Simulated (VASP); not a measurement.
The system is Ca.

```
CELL_PARAMETERS angstrom
0.00000 3.64806 3.64806
3.64806 0.00000 3.64806
3.64806 3.64806 0.00000
ATOMIC_POSITIONS crystal
Ca 0.87500 0.87500 0.87500
Ca 0.12500 0.12500 0.12500
```

This isn't the form of Ca at room conditions, which is fcc.

Base run:

| Property | Result |
| --- | --- |
| Program | VASP 6.6.1 |
| Functional | PBEsol |
| Potentials or basis | VASP PAW PBE potentials, release 64 (Ca_sv) |
| Cutoff | 520 eV |
| k mesh | 9 × 9 × 9 |
| Occupations | fermi-dirac, width 0.05 eV |
| Spin | no spin polarisation |

Its results: band gap on the k mesh zero (bands 10 and 11 overlap by 1.24 eV); pressure 2.4 GPa.

Question: The run is repeated on the same cell with these changes: functional from PBEsol to PBE. What comes out?

Answer: Band gap on the k mesh zero (bands 10 and 11 overlap by 1.24 eV); pressure 2.9 GPa.

PBE binds less tightly than PBEsol, so the same cell stands under more pressure.

Caveats: the PAW data sets were made with another functional, which shifts forces and pressure a little (at least some runs).

Wall times with 2 atoms in the input: PBE single point, 61 s; PBEsol single point, 66 s. They ran on one MPI rank of Intel Xeon Platinum 8175M (Skylake/Cascade Lake). Launch command: `mpirun -np 1 vasp_std > vasp.out`. Each time covers all that its run computed. The hosts were shared with other jobs.
